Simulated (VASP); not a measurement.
A run of VASP 6.6.1 is set up as follows.

The input INCAR:

```
  PREC = Accurate
  ENCUT = 520
  EDIFF = 1E-6
  ISMEAR = 0
  SIGMA = 0.05
  LREAL = False
  LASPH = True
  NELM = 80
  ALGO = Normal
  ISIF = 2
  LWAVE = False
  LCHARG = False
  GGA = PE
  NELECT = 40.0
  NBANDS = 32
```

Contents of KPOINTS:

```
Automatic mesh
0
Gamma
  6 6 6
```

File POSCAR:

```
Al6N5
1.0
    1.6567491603      2.8695737211     -4.1874629538
    1.6567491603     -2.8695737211     -4.1874629538
   -3.3134983206      0.0000000000     -4.1874629538
Al N
6 5
Direct
    0.7500000000      0.0833333333      0.4166666667
    0.4166666667      0.7500000000      0.0833333333
    0.0833333333      0.4166666667      0.7500000000
    0.9166666667      0.5833333333      0.2500000000
    0.5833333333      0.2500000000      0.9166666667
    0.2500000000      0.9166666667      0.5833333333
    0.5833333333      0.9166666667      0.2500000000
    0.2500000000      0.5833333333      0.9166666667
    0.7500000000      0.4166666667      0.0833333333
    0.4428949875      0.0645401541      0.6861853208
    0.0833333333      0.7500000000      0.4166666667
```

Potentials or basis: VASP PAW PBE potentials, release 64 (Al, N).

Command:

```sh
$ cat potpaw_PBE.64/Al/POTCAR potpaw_PBE.64/N/POTCAR > POTCAR
$ mpirun -np 1 vasp_std > vasp.out
```

(1) What does it give for the largest force?

## Answers

(1) 7.456 eV/Å.

Caveat: the cell carries a net charge on a neutralising background, which shifts energy and pressure; the cell differs from its parent crystal (atoms taken out, atom 10 moved 0.000 of the way to it and +0.350 Å across, host rigid).

The PBE single point behind this (11 atoms in its input) took 3.6 min of wall time on one MPI rank of AMD EPYC 9R45 (Zen 5). The machine was shared with other jobs, which can slow a run.
